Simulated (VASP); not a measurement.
# GaCuSe2 (P4/mmm) in VASP: a series of runs

GaCuSe2 is run at these levels: PBE; tasks: single point.

Program: VASP 6.6.1. These are calculated values, not measurements. Logs are shortened: lines on timing, memory, paths and dates and some standing lists are left out, and cuts for length are marked.

## Step 1: The cell of the first run

The structure is tetragonal, space group P4/mmm (No. 123). Conventional cell: a = 3.730 Å, b = 3.730 Å, c = 5.255 Å, α = 90.00°, β = 90.00°, γ = 90.00°. Within 3.5 Å of Cu (site symmetry 4/mmm) lie 6 Se at 2.63 to 2.64 Å. Se (site symmetry 4/mmm) has 2 Cu at 2.63 Å and 4 Ga at 2.64 Å within 3.5 Å. Within 3.5 Å of Se (site symmetry 4/mmm) lie 2 Ga at 2.63 Å and 4 Cu at 2.64 Å. Within 3.5 Å of Ga (site symmetry 4/mmm) lie 6 Se at 2.63 to 2.64 Å.

## Step 2: Single point, PBE

INCAR

```
SYSTEM = GaCuSe2
ALGO     = Normal         ! electronic algorithm
EDIFF    = 1E-7           ! SCF threshold, eV
ENCUT    = 520            ! plane-wave cutoff, eV
GGA      = PE             ! functional
ISIF     = 2              ! what is computed and relaxed
ISMEAR   = -1             ! smearing method
LASPH    = .TRUE.         ! aspherical terms in the spheres
LCHARG   = .TRUE.         ! write CHGCAR
LELF     = .TRUE.         ! ELF
LREAL    = .FALSE.        ! projectors in reciprocal space
LVHAR    = .TRUE.       
LWAVE    = .FALSE.        ! write WAVECAR
NBANDS   = 26             ! bands
NELM     = 60             ! most SCF steps
PREC     = Accurate       ! precision mode
SIGMA    = 0.02           ! smearing width, eV
```

KPOINTS

```
k-points
0
G
  6 6 4
  0 0 0
```

POSCAR

```
GaCuSe2
1.0
    3.7295715113      0.0000000000      0.0000000000
    0.0000000000      3.7295715113      0.0000000000
    0.0000000000      0.0000000000      5.2545561345
Cu Se Ga
1 2 1
Direct
    0.0000000000      0.0000000000      0.0000000000
    0.0000000000      0.0000000000      0.5000000000
    0.5000000000      0.5000000000      0.0000000000
    0.5000000000      0.5000000000      0.5000000000
```

Potentials or basis: VASP PAW PBE potentials, release 64 (Cu, Se, Ga_d).

Run with:

```sh
> cat potpaw_PBE.64/Cu/POTCAR potpaw_PBE.64/Se/POTCAR potpaw_PBE.64/Ga_d/POTCAR > POTCAR
> mpirun -np 1 vasp_std > vasp.out
```

OUTCAR:

```text
SYSTEM = GaCuSe2
   EDIFF = 1E-7
   ENCUT = 520
   GGA = PE
   ISIF = 2
   ISMEAR = -1
   LASPH = .TRUE.
   LREAL = .FALSE.
   NELM = 60
   PREC = Accurate

 ion  position               nearest neighbor table
   1  0.000  0.000  0.000-   2 2.63   2 2.63   3 2.64   3 2.64   3 2.64   3 2.64
   2  0.000  0.000  0.500-   1 2.63   1 2.63   4 2.64   4 2.64   4 2.64   4 2.64
   3  0.500  0.500  0.000-   4 2.63   4 2.63   1 2.64   1 2.64   1 2.64   1 2.64
   4  0.500  0.500  0.500-   3 2.63   3 2.63   2 2.64   2 2.64   2 2.64   2 2.64

  LATTYP: Found a simple tetragonal cell.
 ALAT       =     3.7295715113
 C/A-ratio  =     1.4088900343

  Lattice vectors:

 A1 = (   3.7295715113,   0.0000000000,   0.0000000000)
 A2 = (   0.0000000000,   3.7295715113,   0.0000000000)
 A3 = (   0.0000000000,   0.0000000000,   5.2545561345)

Analysis of symmetry for initial positions (statically):
=====================================================================
 Subroutine PRICEL returns:
 Original cell was already a primitive cell.

 Routine SETGRP: Setting up the symmetry group for a
 simple tetragonal supercell.

 Subroutine GETGRP returns: Found 16 space group operations
 (whereof 16 operations were pure point group operations)
 out of a pool of 16 trial point group operations.

The static configuration has the point symmetry D_4h.

Analysis of symmetry for dynamics (positions and initial velocities):
=====================================================================
 Subroutine PRICEL returns:
 Original cell was already a primitive cell.

 Routine SETGRP: Setting up the symmetry group for a
 simple tetragonal supercell.

 Subroutine GETGRP returns: Found 16 space group operations
 (whereof 16 operations were pure point group operations)
 out of a pool of 16 trial point group operations.

The dynamic configuration has the point symmetry D_4h.

 Subroutine INISYM returns: Found 16 space group operations
 (whereof 16 operations are pure point group operations),
 and found     1 'primitive' translations

----------------------------------------------------------------------------------------

                                     Primitive cell

  volume of cell :      73.0893

  direct lattice vectors                    reciprocal lattice vectors
     3.729571511  0.000000000  0.000000000     0.268127316  0.000000000  0.000000000
     0.000000000  3.729571511  0.000000000     0.000000000  0.268127316  0.000000000
     0.000000000  0.000000000  5.254556134     0.000000000  0.000000000  0.190311032

  length of vectors
     3.729571511  3.729571511  5.254556134     0.268127316  0.268127316  0.190311032

[... 87 lines left out ...]
   NSW    =      0    number of steps for IOM
   IBRION =     -1    ionic relax: 0-MD 1-quasi-New 2-CG
   NFREE  =      0    steps in history (QN), initial steepest desc. (CG)
   ISIF   =      2    stress and relaxation
   ISYM   =      2    0-nonsym 1-usesym 2-fastsym
   POTIM  = 0.5000    time-step for ionic-motion
   TEBEG  =    0.0;   TEEND  =   0.0 temperature during run
   PSTRESS=    0.0 pullay stress
   NELECT =      36.0000    total number of electrons
   NUPDOWN=      -1.0000    fix difference up-down
   EMIN   =  10.00;   EMAX   =-10.00  energy-range for DOS
   EFERMI =   0.00;   METHOD = LEGACY
   ISMEAR =    -1;   SIGMA  =   0.02  broadening in eV -4-tet -1-fermi 0-gaus
   EFERMI_NEDOS =   21; number of points for ismear=-14 and -15
   IALGO  =     38    algorithm
   IMIX   =      4    mixing-type and parameters
     AMIX     =   0.40;   BMIX     =  1.00
     AMIX_MAG =   1.60;   BMIX_MAG =  1.00
  volume/ion in A,a.u.               =      18.27       123.31
  Fermi-wavevector in a.u.,A,eV,Ry     =   1.292878  2.443186 22.742610  1.671535
  Thomas-Fermi vector in A             =   2.424559
   LORBIT       =      0    0 simple, 1 ext, 2 COOP (PROOUT), +10 PAW based schemes
   GGA     = PE    functional components
   LHFCALC =     F    Hartree Fock is set to
   AEXX    =    0.0000 exact exchange contribution
   IVDW    =     0    specifies the selected vdW correction
   LEPSILON=     F    determine dielectric tensor
   LRPA    =     F    only Hartree local field effects (RPA)
 non-spin polarized calculation
  energy-cutoff  :      520.00
  volume of cell :       73.09
 maximum number of plane-waves:      1984
 NGX is ok and might be reduce to    28

 number of electron      36.0000017 magnetization

 Free energy of the ion-electron system (eV)
  ---------------------------------------------------
  ext. energy  EPLUGINS =         0.00000000
  ---------------------------------------------------
  free energy    TOTEN  =       -14.60388998 eV

  energy without entropy =      -14.60285632  energy(sigma->0) =      -14.60337315

 E-fermi :   5.6650     XC(G=0): -10.7825

 val. band max:        5.6251313913   @ k =   0.3333   0.0000   0.5000
 cond. band min:       5.7232882144   @ k =   0.3333   0.0000   0.2500
 fundamental gap:      0.0981568231
 Fermi energy:         5.6650098731

 k-point     1 :       0.0000    0.0000    0.0000
  band No.  band energies     occupation
      1      -9.7161      2.00000
      2      -9.4979      2.00000
      3      -9.4923      2.00000
      4      -9.4412      2.00000
      5      -9.4412      2.00000
      6      -9.2873      2.00000
[... 685 lines left out ...]
     25      11.2653      0.00000
     26      13.3970      0.00000

 [... further k-points ...]

------------------------ aborting loop because EDIFF is reached ----------------------------------------

  FORCE on cell =-STRESS in cart. coord.  units (eV):
  Direction    XX          YY          ZZ          XY          YZ          ZX
  --------------------------------------------------------------------------------------
  -------------------------------------------------------------------------------------
  Total        1.0849318      1.0849318      1.0637793      0.0000000      0.0000000     -0.0000000
  in kB       23.7825874     23.7825874     23.3189069      0.0000000      0.0000000     -0.0000000
  external PRESSURE =      23.6280273 kB  Pullay stress =       0.0000000 kB

 VOLUME and BASIS-vectors are now :
 -----------------------------------------------------------------------------
  energy-cutoff  :      520.00
  volume of cell :       73.09
      direct lattice vectors                 reciprocal lattice vectors
     3.729571511  0.000000000  0.000000000     0.268127316  0.000000000  0.000000000
     0.000000000  3.729571511  0.000000000     0.000000000  0.268127316  0.000000000
     0.000000000  0.000000000  5.254556134     0.000000000  0.000000000  0.190311032

 POSITION                                       TOTAL-FORCE (eV/Angst)
 -----------------------------------------------------------------------------------
      0.00000      0.00000      0.00000         0.000000      0.000000      0.000000
      0.00000      0.00000      2.62728         0.000000      0.000000      0.000000
      1.86479      1.86479      0.00000         0.000000      0.000000      0.000000
      1.86479      1.86479      2.62728         0.000000      0.000000      0.000000
 -----------------------------------------------------------------------------------
    total drift:                                0.000000      0.000000      0.000000

  FREE ENERGIE OF THE ION-ELECTRON SYSTEM (eV)
  ---------------------------------------------------
  free  energy   TOTEN  =       -14.6038899848 eV

  energy  without entropy=      -14.6028563217  energy(sigma->0) =      -14.60337315
```

OSZICAR:

```text
N       E                     dE             d eps       ncg     rms          rms(c)
DAV:   1     0.276596138498E+03    0.27660E+03   -0.16530E+04  1604   0.195E+03
DAV:   2     0.186680194742E+02   -0.25793E+03   -0.24664E+03  1560   0.424E+02
DAV:   3    -0.145234770969E+02   -0.33191E+02   -0.31958E+02  2006   0.133E+02
DAV:   4    -0.158613155946E+02   -0.13378E+01   -0.13215E+01  1878   0.261E+01
DAV:   5    -0.158987581855E+02   -0.37443E-01   -0.37376E-01  2030   0.475E+00    0.111E+01
DAV:   6    -0.174963280123E+02   -0.15976E+01   -0.34222E+01  1906   0.102E+02    0.103E+01
DAV:   7    -0.146986268840E+02    0.27977E+01   -0.69299E+00  1906   0.622E+01    0.351E+00
DAV:   8    -0.147029718443E+02   -0.43450E-02   -0.26425E+00  2352   0.350E+01    0.300E+00
DAV:   9    -0.146012320887E+02    0.10174E+00   -0.72991E-01  2118   0.168E+01    0.461E-01
DAV:  10    -0.146038001836E+02   -0.25681E-02   -0.40000E-02  2402   0.234E+00    0.136E-01
DAV:  11    -0.146039043598E+02   -0.10418E-03   -0.25434E-03  2406   0.784E-01    0.715E-02
DAV:  12    -0.146038856057E+02    0.18754E-04   -0.42060E-04  2048   0.485E-01    0.364E-02
DAV:  13    -0.146038883837E+02   -0.27779E-05   -0.87875E-05  2266   0.235E-01    0.159E-02
DAV:  14    -0.146038898268E+02   -0.14431E-05   -0.26951E-05  2172   0.105E-01    0.546E-03
DAV:  15    -0.146038903372E+02   -0.51040E-06   -0.29646E-06  2244   0.352E-02    0.270E-03
DAV:  16    -0.146038900056E+02    0.33164E-06   -0.42351E-07  1882   0.980E-03    0.577E-04
DAV:  17    -0.146038899848E+02    0.20820E-07   -0.28889E-08   940   0.323E-03
   1 F= -.14603890E+02 E0= -.14603373E+02  d E =-.103366E-02
```

Run time: 71 s. Hardware: 1 thread of Intel Xeon Platinum 8259CL at 2.50GHz (Skylake/Cascade Lake), shared host; peak memory 0.21 GiB.

What came out:

- Free energy: -14.6039 eV
- Pressure: 2.4 GPa
- Band gap on the k mesh: zero (bands 18 and 19 overlap by 2.66 eV)

With open d or f shells a metallic result of PBE can be an artefact of self-interaction; +U or a hybrid may open a gap.

(Continued in part 2 of 2.)

The gap in the log of VASP goes by the Fermi energy; the results here count the filled bands.